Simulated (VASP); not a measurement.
Ca2TiSiP4: single point with PBE

Crystal: Ca2TiSiP4.

```xyz
8
Lattice="5.6773 0.0000 0.0000 0.0000 5.6773 0.0000 0.0000 0.0000 6.3812" Properties=species:S:1:pos:R:3 pbc="T T T"
Ca    2.8387    0.0000    0.0000
Ca    0.0000    2.8387    0.0000
Ti    2.8387    2.8387    3.1906
Si    0.0000    0.0000    3.1906
P     4.3028    1.3745    1.9653
P     1.3745    4.3028    1.9653
P     1.3745    1.3745    4.4159
P     4.3028    4.3028    4.4159
```

| Quantity | Value |
| --- | --- |
| Program | VASP 6.6.1 |
| Task | single point |
| Functional | PBE |
| Potentials or basis | VASP PAW PBE potentials, release 64 (Ca_sv, Ti_sv, Si, P) |
| Cutoff | 520 eV |
| k mesh | 4 × 4 × 4 |
| Occupations | gaussian, width 0.1 eV |
| Spin | collinear spin |
| Starting moments | [0.0, 0.0, 1.0, 0.0, 0.0, 0.0, 0.0, 0.0] μB |

```yaml
Pressure: -0.2 GPa
Largest_force: 0.039 eV/Å
Band_gap_on_the_k_mesh: zero (filled and empty bands overlap)
Net_moment: 0.00 μB per cell
Valence_electrons_inside_the_program's_atomic_spheres: Ca 8.16; Ti 10.21; Si 1.53; P 2.57
```

Forces on the atoms (eV/Å):
```
Ca   0.000  0.000  0.000
Ca   0.000  0.000  0.000
Ti   0.000  0.000  0.000
Si   0.000  0.000  0.000
P    0.026 -0.026 -0.012
P   -0.026  0.026 -0.012
P   -0.026 -0.026  0.012
P    0.026  0.026  0.012
```

Levels at points of the mesh, in eV from the Fermi level:
Spin up:
```
           k point  band 26  band 27  band 28  band 29  band 30  band 31
(0.00, 0.00, 0.00)    -0.33    -0.33    -0.29    -0.13     1.39     1.45
(0.50, 0.00, 0.00)    -0.98    -0.57    -0.29     0.84     1.34     1.37
(0.50, 0.50, 0.00)    -1.29    -0.57     0.00     0.75     1.17     1.91
(0.00, 0.00, 0.50)    -1.10    -0.35    -0.35     0.40     1.33     1.56
(0.50, 0.00, 0.50)    -1.07    -0.64    -0.59     0.89     1.40     1.48
(0.50, 0.50, 0.50)    -0.73    -0.62    -0.11     0.56     1.09     2.18
```
Spin down:
```tsv
k point	band 24	band 25	band 26	band 27	band 28	band 29	band 30	band 31	band 32	band 33
(0.00, 0.00, 0.00)	-1.18	-1.18	-0.33	-0.33	-0.29	-0.13	1.39	1.45	1.45	1.72
(0.50, 0.00, 0.00)	-1.72	-1.30	-0.98	-0.57	-0.29	0.84	1.34	1.37	1.56	1.72
(0.50, 0.50, 0.00)	-1.60	-1.29	-1.29	-0.57	0.00	0.75	1.17	1.91	2.16	2.16
(0.00, 0.00, 0.50)	-1.15	-1.15	-1.10	-0.35	-0.35	0.40	1.33	1.56	1.56	1.94
(0.50, 0.00, 0.50)	-1.47	-1.14	-1.07	-0.64	-0.59	0.89	1.40	1.48	1.67	1.91
(0.50, 0.50, 0.50)	-1.52	-0.73	-0.73	-0.62	-0.11	0.56	1.09	2.18	2.18	2.18
```

Wall time 7 min on 1 thread of Intel Xeon 8481C, with other jobs on the host, peak memory 0.48 GiB.
